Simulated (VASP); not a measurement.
# PIr in VASP: a series of runs

PIr is run at these levels: PBE, LDA; tasks: single point.

Program: VASP 6.6.1. These are calculated values, not measurements. Logs are shortened: lines on timing, memory, paths and dates and some standing lists are left out, and cuts for length are marked.

### 1 The cell of the first run

It takes space group Imm2 (No. 44, orthorhombic). The conventional cell has a = 3.714 Å, b = 3.714 Å, c = 5.252 Å, α = 90.00°, β = 90.00°, γ = 90.00°. Ir (site symmetry mm2) has 4 P at 2.23 to 2.32 Å within 2.9 Å. Within 2.9 Å of P (site symmetry mm2) lie 4 Ir at 2.23 to 2.32 Å.

### 2 Single point, PBE (atom 1 (Ir) moved 0.08 Å along x)

INCAR

```
SYSTEM = PIr
  PREC = Accurate
  ENCUT = 520
  EDIFF = 1E-6
  ISMEAR = 0
  SIGMA = 0.05
  LREAL = .FALSE.
  LASPH = .TRUE.
  NELM = 100
  ALGO = Normal
  ISIF = 2
  LWAVE = .FALSE.
  LCHARG = .FALSE.
  GGA = PE
  NBANDS = 14
```

KPOINTS

```
Automatic mesh
0
G
  12 12 12
  0 0 0
```

POSCAR

```
PIr
1.0
    0.0000000000      2.6258420330      2.6258420330
    2.6258420330      0.0000000000      2.6258420330
    2.6258420330      2.6258420330      0.0000000000
Ir P
1 1
Direct
   -0.0152332088      0.0152332088      0.0152332088
    0.2500000000      0.2500000000      0.2500000000
```

Potentials or basis: VASP PAW PBE potentials, release 64 (Ir, P).

Launch:

```sh
cat potpaw_PBE.64/Ir/POTCAR potpaw_PBE.64/P/POTCAR > POTCAR
mpirun -np 1 vasp_std > vasp.out
```

OUTCAR:

```text
SYSTEM = PIr
   PREC = Accurate
   ENCUT = 520
   EDIFF = 1E-6
   ISMEAR = 0
   LREAL = .FALSE.
   LASPH = .TRUE.
   NELM = 100
   ISIF = 2
   GGA = PE

 ion  position               nearest neighbor table
   1  0.985  0.015  0.015-   2 2.23   2 2.23   2 2.32   2 2.32
   2  0.250  0.250  0.250-   1 2.23   1 2.23   1 2.32   1 2.32

  LATTYP: Found a face centered cubic cell.
 ALAT       =     5.2516840660

  Lattice vectors:

 A1 = (   0.0000000000,   2.6258420330,   2.6258420330)
 A2 = (   2.6258420330,   0.0000000000,   2.6258420330)
 A3 = (   2.6258420330,   2.6258420330,   0.0000000000)

Analysis of symmetry for initial positions (statically):
=====================================================================
 Subroutine PRICEL returns:
 Original cell was already a primitive cell.

 Routine SETGRP: Setting up the symmetry group for a
 face centered cubic supercell.

 Subroutine GETGRP returns: Found  4 space group operations
 (whereof  4 operations were pure point group operations)
 out of a pool of 48 trial point group operations.

The static configuration has the point symmetry C_2v.

Analysis of symmetry for dynamics (positions and initial velocities):
=====================================================================
 Subroutine PRICEL returns:
 Original cell was already a primitive cell.

 Routine SETGRP: Setting up the symmetry group for a
 face centered cubic supercell.

 Subroutine GETGRP returns: Found  4 space group operations
 (whereof  4 operations were pure point group operations)
 out of a pool of 48 trial point group operations.

The dynamic configuration has the point symmetry C_2v.

 Subroutine INISYM returns: Found  4 space group operations
 (whereof  4 operations are pure point group operations),
 and found     1 'primitive' translations

----------------------------------------------------------------------------------------

                                     Primitive cell

  volume of cell :      36.2106

  direct lattice vectors                    reciprocal lattice vectors
     0.000000000  2.625842033  2.625842033    -0.190415110  0.190415110  0.190415110
     2.625842033  0.000000000  2.625842033     0.190415110 -0.190415110  0.190415110
     2.625842033  2.625842033  0.000000000     0.190415110  0.190415110 -0.190415110

  length of vectors
     3.713501416  3.713501416  3.713501416     0.329808645  0.329808645  0.329808645

  position of ions in fractional coordinates (direct lattice)
     0.984766791  0.015233209  0.015233209
     0.250000000  0.250000000  0.250000000

  ion indices of the primitive-cell ions
   primitive index   ion index
                 1           1
                 2           2

----------------------------------------------------------------------------------------

 KPOINTS: Automatic mesh

Automatic generation of k-mesh.
 Grid dimensions read from file:
 generate k-points for:   12   12   12

 Generating k-lattice:

  Cartesian coordinates                     Fractional coordinates (reciprocal lattice)
    -0.015867926  0.015867926  0.015867926     0.083333333  0.000000000  0.000000000
     0.015867926 -0.015867926  0.015867926     0.000000000  0.083333333  0.000000000
     0.015867926  0.015867926 -0.015867926     0.000000000  0.000000000  0.083333333

  Length of vectors
     0.027484054  0.027484054  0.027484054

  Shift w.r.t. Gamma in fractional coordinates (k-lattice)
     0.000000000  0.000000000  0.000000000

 Subroutine IBZKPT returns following result:
 ===========================================

 Found    280 irreducible k-points:

 Following reciprocal coordinates:
            Coordinates               Weight
  0.000000  0.000000  0.000000      1.000000
  0.083333  0.000000  0.000000      4.000000
  0.000000  0.083333  0.000000      4.000000
  0.166667  0.000000  0.000000      4.000000
  0.000000  0.166667  0.000000      4.000000
  0.250000  0.000000  0.000000      4.000000
[... 16 lines left out ...]
  0.166667 -0.083333 -0.083333      4.000000
  0.333333  0.083333  0.000000      8.000000
 [... further k-points ...]
   k-points           NKPTS =    280   k-points in BZ     NKDIM =    280   number of bands    NBANDS=     14
   number of dos      NEDOS =    301   number of ions     NIONS =      2
   total plane-waves  NPLWV =  21952
   dimension x,y,z NGX =    28 NGY =   28 NGZ =   28
   dimension x,y,z NGXF=    56 NGYF=   56 NGZF=   56
   ions per type =               1   1
   NGX,Y,Z   is equivalent  to a cutoff of  12.54, 12.54, 12.54 a.u.
   NGXF,Y,Z  is equivalent  to a cutoff of  25.07, 25.07, 25.07 a.u.
 SYSTEM =  PIr
   PREC   = accura    normal or accurate (medium, high low for compatibility)
   ISTART =      0    job   : 0-new  1-cont  2-samecut
   ICHARG =      2    charge: 1-file 2-atom 10-const
   ISPIN  =      1    spin polarized calculation?
   LNONCOLLINEAR =      F non collinear calculations
   LSORBIT =      F    spin-orbit coupling
   LASPH  =      T    aspherical Exc in radial PAW
   ENCUT  =  520.0 eV  38.22 Ry    6.18 a.u.   6.90  6.90  6.90*2*pi/ulx,y,z
   NELM   =    100;   NELMIN=  2; NELMDL= -5     # of ELM steps
   EDIFF  = 0.1E-05   stopping-criterion for ELM
   LREAL  =      F    real-space projection
   EDIFFG = 0.1E-04   stopping-criterion for IOM
   NSW    =      0    number of steps for IOM
   IBRION =     -1    ionic relax: 0-MD 1-quasi-New 2-CG
   NFREE  =      0    steps in history (QN), initial steepest desc. (CG)
   ISIF   =      2    stress and relaxation
   ISYM   =      2    0-nonsym 1-usesym 2-fastsym
   POTIM  = 0.5000    time-step for ionic-motion
   TEBEG  =    0.0;   TEEND  =   0.0 temperature during run
   PSTRESS=    0.0 pullay stress
   NELECT =      14.0000    total number of electrons
   NUPDOWN=      -1.0000    fix difference up-down
   EMIN   =  10.00;   EMAX   =-10.00  energy-range for DOS
   EFERMI =   0.00;   METHOD = LEGACY
   ISMEAR =     0;   SIGMA  =   0.05  broadening in eV -4-tet -1-fermi 0-gaus
   EFERMI_NEDOS =   21; number of points for ismear=-14 and -15
   IALGO  =     38    algorithm
   IMIX   =      4    mixing-type and parameters
     AMIX     =   0.40;   BMIX     =  1.00
     AMIX_MAG =   1.60;   BMIX_MAG =  1.00
  volume/ion in A,a.u.               =      18.11       122.18
  Fermi-wavevector in a.u.,A,eV,Ry     =   1.192630  2.253743 19.352455  1.422365
  Thomas-Fermi vector in A             =   2.328663
   LORBIT       =      0    0 simple, 1 ext, 2 COOP (PROOUT), +10 PAW based schemes
   GGA     = PE    functional components
   LHFCALC =     F    Hartree Fock is set to
   AEXX    =    0.0000 exact exchange contribution
   IVDW    =     0    specifies the selected vdW correction
   LEPSILON=     F    determine dielectric tensor
   LRPA    =     F    only Hartree local field effects (RPA)
 non-spin polarized calculation
 Gauss-broadening in eV      SIGMA  =   0.05
  energy-cutoff  :      520.00
  volume of cell :       36.21
 maximum number of plane-waves:       992
   NGX = 13   NGY = 13   NGZ = 13

 number of electron      14.0000001 magnetization

 Free energy of the ion-electron system (eV)
  ---------------------------------------------------
  ext. energy  EPLUGINS =         0.00000000
  ---------------------------------------------------
  free energy    TOTEN  =       -14.97200125 eV

  energy without entropy =      -14.97059704  energy(sigma->0) =      -14.97129914

 E-fermi :   6.8067     XC(G=0): -11.0792

 val. band max:        6.8052405889   @ k =   0.3333   0.1667  -0.4167
 cond. band min:       6.8160350775   @ k =  -0.4167   0.3333   0.1667
 fundamental gap:      0.0107944886
 Fermi energy:         6.8067296316

 k-point     1 :       0.0000    0.0000    0.0000
  band No.  band energies     occupation
      1      -6.4327      2.00000
      2       0.9227      2.00000
      3       1.0548      2.00000
      4       1.2432      2.00000
      5       3.9862      2.00000
      6       4.0213      2.00000
      7      10.3057      0.00000
      8      11.4776      0.00000
      9      11.9891      0.00000
     10      12.2597      0.00000
     11      14.0867      0.00000
     12      14.3065      0.00000
     13      14.5137      0.00000
     14      19.9876      0.00000

 k-point     2 :       0.0833    0.0000    0.0000
  band No.  band energies     occupation
      1      -6.3427      2.00000
      2       0.8805      2.00000
      3       1.0880      2.00000
      4       1.2849      2.00000
      5       3.9638      2.00000
      6       3.9925      2.00000
      7      10.3277      0.00000
      8      11.4046      0.00000
      9      11.4972      0.00000
     10      12.0015      0.00000
     11      14.1287      0.00000
     12      14.4658      0.00000
     13      14.5691      0.00000
     14      20.2153      0.00000

 k-point     3 :       0.0000    0.0833    0.0000
  band No.  band energies     occupation
      1      -6.3479      2.00000
      2       0.9651      2.00000
      3       1.0399      2.00000
      4       1.2213      2.00000
      5       3.9694      2.00000
      6       4.0105      2.00000
      7      10.3286      0.00000
      8      11.1882      0.00000
      9      11.8595      0.00000
     10      12.0424      0.00000
     11      14.2036      0.00000
     12      14.2944      0.00000
     13      14.5166      0.00000
     14      20.2184      0.00000
[... 324 lines left out ...]
 k-point    23 :       0.1667   -0.0833   -0.0833
  band No.  band energies     occupation
      1      -5.7849      2.00000
      2       0.6170      2.00000
      3       1.3094      2.00000
      4       1.5522      2.00000
      5       3.7322      2.00000
      6       4.1269      2.00000
      7       8.3820      0.00000
      8      10.0825      0.00000
      9      10.7220      0.00000
     10      12.2028      0.00000
     11      14.1296      0.00000
     12      15.0103      0.00000
     13      15.4179      0.00000
     14      19.3361      0.00000

 k-point    24 :       0.3333    0.0833    0.0000
  band No.  band energies     occupation
      1      -5.3728      2.00000
      2       0.5379      2.00000
      3       1.5792      2.00000
      4       1.6185      2.00000
      5       3.8007      2.00000
      6       4.1788      2.00000
      7       6.6123      2.00000
      8       9.4195      0.00000
      9      10.1410      0.00000
     10      12.2838      0.00000
     11      14.8078      0.00000
     12      15.3924      0.00000
     13      15.9594      0.00000
     14      19.5258      0.00000

 [... further k-points ...]

------------------------ aborting loop because EDIFF is reached ----------------------------------------

  FORCE on cell =-STRESS in cart. coord.  units (eV):
  Direction    XX          YY          ZZ          XY          YZ          ZX
  --------------------------------------------------------------------------------------
  -------------------------------------------------------------------------------------
  Total        0.1448139      0.2776316      0.2776316      0.0000000      1.1785870      0.0000000
  in kB        6.4074467     12.2841111     12.2841111      0.0000000     52.1478561      0.0000000
  external PRESSURE =      10.3252230 kB  Pullay stress =       0.0000000 kB

 VOLUME and BASIS-vectors are now :
 -----------------------------------------------------------------------------
  energy-cutoff  :      520.00
  volume of cell :       36.21
      direct lattice vectors                 reciprocal lattice vectors
     0.000000000  2.625842033  2.625842033    -0.190415110  0.190415110  0.190415110
     2.625842033  0.000000000  2.625842033     0.190415110 -0.190415110  0.190415110
     2.625842033  2.625842033  0.000000000     0.190415110  0.190415110 -0.190415110

 POSITION                                       TOTAL-FORCE (eV/Angst)
 -----------------------------------------------------------------------------------
      0.08000      2.62584      2.62584        -1.299407      0.000000      0.000000
      1.31292      1.31292      1.31292         1.299407      0.000000      0.000000
 -----------------------------------------------------------------------------------
    total drift:                               -0.000322     -0.000000     -0.000000

  FREE ENERGIE OF THE ION-ELECTRON SYSTEM (eV)
  ---------------------------------------------------
  free  energy   TOTEN  =       -14.9720012508 eV

  energy  without entropy=      -14.9705970373  energy(sigma->0) =      -14.97129914
```

Wall time 2.5 min (1 thread of AMD EPYC 7R13, shared host); peak memory 0.25 GiB.

What came out:

```
Free energy            : -14.9720 eV
Pressure               : 1.0 GPa
Largest force          : 1.299 eV/Å
Band gap on the k mesh : zero (band 7 reaches 10.42 eV, above the bottom of band 8 at 6.17 eV)
```

Forces on the atoms (eV/Å):
```
Ir  -1.299  0.000  0.000
P    1.299  0.000  0.000
```

Stress tensor (GPa, compression positive):
```
0.64 0.00 0.00
0.00 1.23 5.21
0.00 5.21 1.23
```

Caveat: the cell differs from its parent crystal (atom 1 (Ir) moved 0.08 Å along x); spin-orbit coupling is left out, which moves the levels of the heavy elements; forces of over 1 eV/Å act on the atoms, so gaps and moduli don't describe the material at rest.

(Part 1 of 3 ends here.)
